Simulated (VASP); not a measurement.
# Si10GeO24 (a cell with a defect) in VASP: notebook, part 2 of 2

VASP 6.6.1.

## Step 3: Single point, LDA

Input file INCAR:

```
SYSTEM = Si10GeO24
PREC = Accurate ; ENCUT = 520
EDIFF = 1E-7 ; ISMEAR = -1
SIGMA = 0.02 ; LREAL = Auto
LASPH = .True. ; NELM = 60
ALGO = Normal ; ISIF = 2
LWAVE = .False. ; LCHARG = .False.
GGA = CA ; NELECT = 200.0
NBANDS = 122
```

Input file KPOINTS:

```
Automatic mesh
0
Gamma
  2 2 2
  0 0 0
```

Input file POSCAR:

```
Si10GeO24
1.0
   -2.4561950000      4.2542550000      5.4038500000
    4.9123900000      0.0000000000      5.4038500000
    4.9123900000      8.5085090000      0.0000000000
Si Ge O
10 1 24
Direct
    0.0997982481      0.5780936253      0.9523611956
    0.1111892456      0.5773650259      0.4477497287
    0.3981276681      0.9326677833      0.5292422418
   -0.0150434205      0.0056623311      0.7588468846
    0.6272997651      0.0445973083      0.1836092361
    0.9156556543      0.4203020426      0.2848123396
    0.5017409598      0.4835654421      0.5276361597
    0.5544156610      0.0664579754      0.7350982883
    0.8962767425      0.4519660843      0.7807893471
    0.4974613531      0.5036371230      0.0277539286
    0.0676504044      0.9904681592      0.2133895526
    0.3237732802      0.4792221768      0.9673625431
    0.9369022967      0.5366907897      0.1114563926
    0.9747568405      0.1842484983      0.3074943962
    0.2127917296      0.1071766263      0.0467240172
    0.6097238648      0.9575248561      0.0640568400
    0.5998524563      0.2868181582      0.1246857338
    0.3186063259      0.4475154206      0.4908734827
    0.9336861126      0.5634329784      0.6031706832
    0.9306908656      0.2152763615      0.8009200827
    0.1616928453      0.0158466867      0.6025215939
    0.5333255169      0.9926215394      0.6010490502
    0.5498036852      0.3055908946      0.6698984421
    0.8473108061      0.9382927913      0.2196068391
    0.4628448236      0.0123276923      0.3506058576
    0.4394396175      0.6906591084      0.5739769224
    0.6906067353      0.4856888688      0.3838179925
    0.0640900606      0.4754939397      0.3464814504
    0.1323637362      0.8027386445      0.3689497083
    0.7883013941      0.9711201295      0.7390358114
    0.3640677922      0.0050155465      0.8656770269
    0.4041087928      0.6590491409      0.1249568106
    0.6766371333      0.5447726024      0.8710793034
    0.0620288446      0.4877064367      0.8375053112
    0.0655107154      0.8174743785      0.8839817542
```

Potentials or basis: VASP PAW LDA potentials, release 64 (Si, Ge_d, O).

Started as:

```console
cat potpaw_LDA.64/Si/POTCAR potpaw_LDA.64/Ge_d/POTCAR potpaw_LDA.64/O/POTCAR > POTCAR
mpirun -np 1 vasp_std > vasp.out
```

OUTCAR:

```text
SYSTEM = Si10GeO24
   PREC = Accurate
   ENCUT = 520
   EDIFF = 1E-7
   ISMEAR = -1
   LREAL = Auto
   LASPH = .True.
   NELM = 60
   ISIF = 2
   GGA = CA
   NELECT = 200.0

 ion  position               nearest neighbor table
   1  0.100  0.578  0.952-  12 1.60  35 1.62  13 1.62  34 1.62   6 3.05  10 3.07   4 3.08   9 3.08

   2  0.111  0.577  0.448-  28 1.60  29 1.60  18 1.62  19 1.63   7 3.02   9 3.08   6 3.12
   3  0.398  0.933  0.529-  25 1.60  22 1.62  26 1.62  21 1.63   4 3.11   7 3.12
   4  0.985  0.006  0.759-  35 1.61  20 1.61  30 1.62  21 1.64   1 3.08   8 3.11   3 3.11
   5  0.627  0.045  0.184-  16 1.57  17 1.63  24 1.64  25 1.67
   6  0.916  0.420  0.285-  14 1.59  13 1.61  28 1.61  27 1.61   1 3.05   2 3.12
   7  0.502  0.484  0.528-  23 1.61  26 1.61  27 1.61  18 1.61   2 3.02   8 3.03   3 3.12
   8  0.554  0.066  0.735-  31 1.61  30 1.63  23 1.64  22 1.65   7 3.03   4 3.11
   9  0.896  0.452  0.781-  33 1.60  34 1.61  20 1.62  19 1.63   2 3.08   1 3.08  10 3.11
  10  0.497  0.504  0.028-  32 1.57  17 1.64  12 1.65  33 1.66   1 3.07   9 3.11
  11  0.068  0.990  0.213-  15 1.73  24 1.75  29 1.76  14 1.78
  12  0.324  0.479  0.967-   1 1.60  10 1.65
  13  0.937  0.537  0.111-   6 1.61   1 1.62
  14  0.975  0.184  0.307-   6 1.59  11 1.78
  15  0.213  0.107  0.047-  11 1.73
  16  0.610  0.958  0.064-   5 1.57
  17  0.600  0.287  0.125-   5 1.63  10 1.64
  18  0.319  0.448  0.491-   7 1.61   2 1.62
  19  0.934  0.563  0.603-   9 1.63   2 1.63
  20  0.931  0.215  0.801-   4 1.61   9 1.62
  21  0.162  0.016  0.603-   3 1.63   4 1.64
  22  0.533  0.993  0.601-   3 1.62   8 1.65
  23  0.550  0.306  0.670-   7 1.61   8 1.64
  24  0.847  0.938  0.220-   5 1.64  11 1.75
  25  0.463  0.012  0.351-   3 1.60   5 1.67
  26  0.439  0.691  0.574-   7 1.61   3 1.62
  27  0.691  0.486  0.384-   7 1.61   6 1.61
  28  0.064  0.475  0.346-   2 1.60   6 1.61
  29  0.132  0.803  0.369-   2 1.60  11 1.76
  30  0.788  0.971  0.739-   4 1.62   8 1.63
  31  0.364  0.005  0.866-   8 1.61
  32  0.404  0.659  0.125-  10 1.57
  33  0.677  0.545  0.871-   9 1.60  10 1.66
  34  0.062  0.488  0.838-   9 1.61   1 1.62
  35  0.066  0.817  0.884-   4 1.61   1 1.62

  LATTYP: Found a base centered monoclinic cell.
 ALAT       =    11.8717293927
 B/A-ratio  =     0.7167034405
 C/A-ratio  =     0.8275778210
[... 209 lines left out ...]
   LHFCALC =     F    Hartree Fock is set to
   AEXX    =    0.0000 exact exchange contribution
   IVDW    =     0    specifies the selected vdW correction
   LEPSILON=     F    determine dielectric tensor
   LRPA    =     F    only Hartree local field effects (RPA)
 non-spin polarized calculation
  energy-cutoff  :      520.00
  volume of cell :      451.73
 maximum number of plane-waves:     12194
   NGX = 27   NGY = 27   NGZ = 37

 number of electron     200.0000003 magnetization

 Free energy of the ion-electron system (eV)
  ---------------------------------------------------
  ext. energy  EPLUGINS =         0.00000000
  ---------------------------------------------------
  free energy    TOTEN  =      -280.49740386 eV

  energy without entropy =     -280.46874625  energy(sigma->0) =     -280.48307506

 E-fermi :   2.1496     XC(G=0):  -9.8521

 val. band max:        2.1389267217   @ k =   0.5000  -0.0000   0.5000
 cond. band min:       2.1670378479   @ k =   0.0000   0.0000   0.5000
 fundamental gap:      0.0281111262
 Fermi energy:         2.1496080222

 k-point     1 :       0.0000    0.0000    0.0000
  band No.  band energies     occupation
      1     -22.6947      2.00000
      2     -22.6258      2.00000
      3     -22.4904      2.00000
      4     -22.3886      2.00000
      5     -22.3647      2.00000
      6     -18.9229      2.00000
[... 909 lines left out ...]
    111       9.2432      0.00000
    112       9.3389      0.00000
 [bands above 112 left out]

------------------------ aborting loop because EDIFF is reached ----------------------------------------

  FORCE on cell =-STRESS in cart. coord.  units (eV):
  Direction    XX          YY          ZZ          XY          YZ          ZX
  --------------------------------------------------------------------------------------
  -------------------------------------------------------------------------------------
  Total        4.8084799     11.6144543      9.2299036     -3.0220832      3.1277270      6.9540382
  in kB       17.0544923     41.1936047     32.7361916    -10.7185836     11.0932762     24.6642584
  external PRESSURE =      30.3280962 kB  Pullay stress =       0.0000000 kB

 VOLUME and BASIS-vectors are now :
 -----------------------------------------------------------------------------
  energy-cutoff  :      520.00
  volume of cell :      451.73
      direct lattice vectors                 reciprocal lattice vectors
    -2.456195000  4.254255000  5.403850000    -0.101783447  0.058764701  0.092526622
     4.912390000  0.000000000  5.403850000     0.101783447 -0.058764701  0.092526627
     4.912390000  8.508509000  0.000000000     0.050891729  0.088147051 -0.046263316

 POSITION                                       TOTAL-FORCE (eV/Angst)
 -----------------------------------------------------------------------------------
      7.27307      8.52774      3.66323        -0.004963     -0.016440      0.001449
      4.76266      4.28271      3.72084        -0.022443     -0.000812     -0.017719
      6.20359      6.19680      7.19142         0.007883     -0.010221     -0.007329
      1.33632     10.64691      5.35316         0.011308      0.012154      0.006322
     -0.41973      4.23093      3.63083         0.080667      0.085567     -0.002189
      1.21477      6.31876      7.21932         0.044514     -0.009731      0.004669
[... 27 lines left out ...]
      6.35760      7.38981      2.97069        -0.006578      0.000133      0.002086
      8.19731      7.80007      4.77152        -0.002330      0.021128     -0.000774
 -----------------------------------------------------------------------------------
    total drift:                               -0.023138     -0.006827      0.003535

  FREE ENERGIE OF THE ION-ELECTRON SYSTEM (eV)
  ---------------------------------------------------
  free  energy   TOTEN  =      -280.4974038589 eV

  energy  without entropy=     -280.4687462549  energy(sigma->0) =     -280.48307506
```

It took 20 min on 1 thread of Intel Xeon Platinum 8375C at 2.90GHz (Ice Lake), shared host; peak memory 0.55 GiB.

What came out:

```yaml
Free_energy: -280.4974 eV
Largest_force: 0.226 eV/Å
```

Forces on the atoms (eV/Å):
```
Si  -0.005 -0.016  0.001
Si  -0.022 -0.001 -0.018
Si   0.008 -0.010 -0.007
Si   0.011  0.012  0.006
Si   0.081  0.086 -0.002
Si   0.045 -0.010  0.005
Si   0.002  0.010  0.019
Si  -0.053  0.023  0.062
Si  -0.014 -0.011 -0.005
Si  -0.102 -0.046  0.005
Ge  -0.040  0.067 -0.035
O   -0.021  0.029  0.014
O    0.002 -0.012 -0.003
O    0.015  0.025 -0.013
O   -0.082 -0.110  0.180
O   -0.117 -0.133 -0.059
O    0.000  0.009  0.006
O   -0.016  0.002 -0.019
O    0.007 -0.017 -0.005
O    0.011 -0.005  0.006
O    0.005 -0.013  0.008
O    0.000  0.002  0.017
O   -0.001  0.032  0.000
O    0.013 -0.029 -0.082
O   -0.029 -0.039  0.032
O    0.008  0.001  0.000
O    0.000  0.000  0.001
O    0.001 -0.006 -0.002
O    0.008  0.065  0.006
O   -0.009 -0.006 -0.011
O    0.088  0.032 -0.119
O    0.173  0.046  0.034
O    0.044  0.001 -0.022
O   -0.007  0.000  0.002
O   -0.002  0.021 -0.001
```

Caveat: the k points lie up to 0.47 Å⁻¹ apart; the cell carries a net charge on a neutralising background, which shifts energy and pressure; the cell is charged against a uniform background, so pressure and absolute levels hang on convention.

## Step 4: Single point, LDA

Input file INCAR:

```
SYSTEM = Si10GeO24
ALGO = Normal
EDIFF = 1E-6
ENCUT = 520
GGA = CA
ISIF = 2
ISMEAR = -1
LASPH = .TRUE.
LCHARG = .TRUE.
LELF = .TRUE.
LREAL = Auto
LVHAR = .TRUE.
LWAVE = .FALSE.
NBANDS = 122
NELECT = 200.0
NELM = 100
PREC = Accurate
SIGMA = 0.02
```

Input file KPOINTS:

```
k-points
0
G
  2 2 2
  0 0 0
```

Input file POSCAR:

```
Si10GeO24
1.0
   -2.4561950000      4.2542550000      5.4038500000
    4.9123900000      0.0000000000      5.4038500000
    4.9123900000      8.5085090000      0.0000000000
Si Ge O
10 1 24
Direct
    0.0951170092      0.5826162749      0.9481168894
    0.1406861526      0.5875665995      0.4243869279
    0.4073879494      0.9167301025      0.5476417024
   -0.0166963801      0.0020663354      0.7461120454
    0.6013651026      0.0783237929      0.2117933665
    0.9725169396      0.3841271575      0.2658219414
    0.5396230601      0.4640443377      0.5086232839
    0.5251030807      0.0737383484      0.7682402300
    0.9100268469      0.4564571573      0.7608806538
    0.4965616591      0.5203072854      0.0066899734
    0.2570581241      0.9533679162      0.1365097443
    0.3233943304      0.4862116253      0.9545516534
    0.9373029351      0.5499701359      0.1099864048
    1.1103451167      0.1843924069      0.2233388267
    0.0101182930     -0.0135580798      0.0877053595
    0.4942123185      0.9643711386      0.1601464680
    0.5806908835      0.3122663029      0.1209735421
    0.3512223236      0.4546068038      0.4640049637
    0.9666872856      0.5805219185      0.5860862981
    0.9527118351      0.2221929799      0.7653585240
    0.1611130780     -0.0232726473      0.5929558750
    0.4741974560      0.9556688057      0.6747453757
    0.5377059573      0.3018835062      0.6679646669
    0.8400726099      0.9742632431      0.2172339357
    0.4996333227      0.0589298576      0.3907286258
    0.4980098556      0.6844254856      0.5370229654
    0.7468031235      0.4011672888      0.3857251690
    0.0889477055      0.4660637852      0.3387629446
    0.1688166008      0.8043565503      0.3309696031
    0.7662292721      0.9740533320      0.7588850313
    0.3632758314      0.0753389245      0.9239278099
    0.4069464331      0.7037720822      0.0788892057
    0.6836212368      0.5370328942      0.8526484794
    0.0580513590      0.4809266239      0.8398884195
    0.0670421926      0.8195625284      0.8725982943
```

Potentials or basis: VASP PAW LDA potentials, release 64 (Si, Ge_d, O).

Started as:

```console
cat potpaw_LDA.64/Si/POTCAR potpaw_LDA.64/Ge_d/POTCAR potpaw_LDA.64/O/POTCAR > POTCAR
mpirun -np 1 vasp_std > vasp.out
```

OUTCAR:

```text
SYSTEM = Si10GeO24
   EDIFF = 1E-6
   ENCUT = 520
   GGA = CA
   ISIF = 2
   ISMEAR = -1
   LASPH = .TRUE.
   LREAL = Auto
   NELECT = 200.0
   NELM = 100
   PREC = Accurate

 ion  position               nearest neighbor table
   1  0.095  0.583  0.948-  12 1.60  35 1.61  13 1.61  34 1.62   6 2.93  10 3.04   4 3.06   9 3.11

   2  0.141  0.588  0.424-  29 1.58  28 1.60  18 1.63  19 1.66   7 3.07   9 3.14
   3  0.407  0.917  0.548-  25 1.61  22 1.62  26 1.64  21 1.65   4 3.05   5 3.10
[... 1201 lines left out ...]
  Total      -13.8237200     12.0821544     -2.3918512     -1.0290115      1.7968543     10.3944594
  in kB      -49.0293253     42.8524215     -8.4833061     -3.6496498      6.3729991     36.8665835
  external PRESSURE =      -4.8867366 kB  Pullay stress =       0.0000000 kB

 VOLUME and BASIS-vectors are now :
 -----------------------------------------------------------------------------
  energy-cutoff  :      520.00
  volume of cell :      451.73
      direct lattice vectors                 reciprocal lattice vectors
    -2.456195000  4.254255000  5.403850000    -0.101783447  0.058764701  0.092526622
     4.912390000  0.000000000  5.403850000     0.101783447 -0.058764701  0.092526627
     4.912390000  8.508509000  0.000000000     0.050891729  0.088147051 -0.046263316

 POSITION                                       TOTAL-FORCE (eV/Angst)
 -----------------------------------------------------------------------------------
      7.28593      8.47171      3.66237        -0.012659     -0.022668      0.012896
      4.62556      4.20941      3.93537        -0.001183     -0.007347     -0.043119
      6.19294      6.39275      7.15534        -0.012153      0.010610     -0.001848
      1.26016     10.53153      5.32479         0.029427     -0.001450      0.004858
     -0.05190      4.36041      3.67294         0.023083      0.035978      0.037940
      0.80411      6.39908      7.33110         0.068610      0.018659     -0.023208
[... 27 lines left out ...]
      6.34577      7.39316      2.91256         0.004661      0.008944      0.008103
      8.14789      7.70973      4.79108        -0.013408      0.018979     -0.009126
 -----------------------------------------------------------------------------------
    total drift:                               -0.002349      0.004811     -0.002118

  FREE ENERGIE OF THE ION-ELECTRON SYSTEM (eV)
  ---------------------------------------------------
  free  energy   TOTEN  =      -283.2889833127 eV

  energy  without entropy=     -283.2889833127  energy(sigma->0) =     -283.28898331
```

stdout:

```text
POSCAR found type information on POSCAR SiGeO
 POSCAR found :  3 types and      35 ions
 scaLAPACK will be used
 LDA part: xc-table for (Slater(with rela. corr.)+CA(PZ))
 , standard interpolation
 POSCAR, INCAR and KPOINTS ok, starting setup
 FFT: planning ... GRIDC
 FFT: planning ... GRID_SOFT
 FFT: planning ... GRID
 WAVECAR not read
 entering main loop
 the old and the new charge density differ
 old charge density:   198.00000 new  200.00000
    0.487E+01
```

Wall time 15 min (1 thread of Intel Xeon Platinum 8375C at 2.90GHz (Ice Lake), shared host); peak memory 0.54 GiB.

What came out:

- Free energy: -283.2890 eV
- Largest force: 0.316 eV/Å

Forces in eV/Å, atoms in the order of the input:
```
Si  -0.013 -0.023  0.013
Si  -0.001 -0.007 -0.043
Si  -0.012  0.011 -0.002
Si   0.029 -0.001  0.005
Si   0.023  0.036  0.038
Si   0.069  0.019 -0.023
Si  -0.006  0.017  0.036
Si  -0.042 -0.005  0.003
Si  -0.010 -0.013 -0.015
Si  -0.057  0.008  0.013
Ge  -0.004 -0.026  0.018
O   -0.016  0.008  0.000
O    0.029 -0.010 -0.013
O   -0.093  0.001 -0.014
O   -0.218 -0.112  0.199
O   -0.033 -0.014 -0.017
O   -0.002 -0.003  0.007
O   -0.002 -0.015 -0.022
O    0.001 -0.017  0.009
O    0.005 -0.019  0.001
O   -0.006 -0.024 -0.009
O    0.006  0.014  0.006
O   -0.003  0.024 -0.006
O    0.194  0.106 -0.206
O   -0.008 -0.012  0.023
O   -0.005 -0.002  0.003
O   -0.012  0.000  0.010
O    0.003 -0.001 -0.006
O    0.036 -0.001  0.039
O   -0.003 -0.002 -0.010
O    0.060  0.028 -0.046
O    0.079  0.010  0.020
O    0.022 -0.004 -0.008
O    0.005  0.009  0.008
O   -0.013  0.019 -0.009
```

Levels at points of the mesh, in eV from the Fermi level:
| k point | band 96 | band 97 | band 98 | band 99 | band 100 | band 101 | band 102 | band 103 | band 104 | band 105 |
| --- | --- | --- | --- | --- | --- | --- | --- | --- | --- | --- |
| (0.00, 0.00, 0.00) | -2.00 | -1.89 | -1.76 | -1.65 | -0.61 | 2.39 | 3.27 | 4.08 | 4.98 | 5.27 |
| (0.50, 0.00, 0.00) | -2.16 | -1.94 | -1.76 | -1.61 | -0.58 | 2.57 | 3.90 | 4.08 | 4.35 | 5.20 |
| (0.00, 0.50, 0.00) | -1.97 | -1.88 | -1.79 | -1.59 | -0.60 | 2.90 | 3.71 | 3.93 | 4.38 | 5.20 |
| (0.50, 0.50, 0.00) | -2.05 | -1.90 | -1.76 | -1.69 | -0.57 | 2.68 | 4.03 | 4.26 | 4.75 | 4.87 |
| (0.00, 0.00, 0.50) | -2.04 | -1.93 | -1.77 | -1.65 | -0.61 | 2.76 | 3.22 | 3.84 | 4.49 | 5.28 |
| (0.50, 0.00, 0.50) | -2.15 | -2.03 | -1.76 | -1.63 | -0.59 | 2.56 | 3.80 | 4.11 | 4.58 | 5.03 |
| (0.00, 0.50, 0.50) | -1.99 | -1.88 | -1.81 | -1.58 | -0.60 | 2.89 | 3.73 | 4.22 | 4.40 | 4.72 |
| (0.50, 0.50, 0.50) | -2.05 | -1.89 | -1.76 | -1.71 | -0.58 | 2.63 | 3.97 | 4.11 | 4.83 | 5.17 |

Caveat: the k points lie up to 0.47 Å⁻¹ apart; the cell carries a net charge on a neutralising background, which shifts energy and pressure; the cell is charged against a uniform background, so pressure and absolute levels hang on convention.
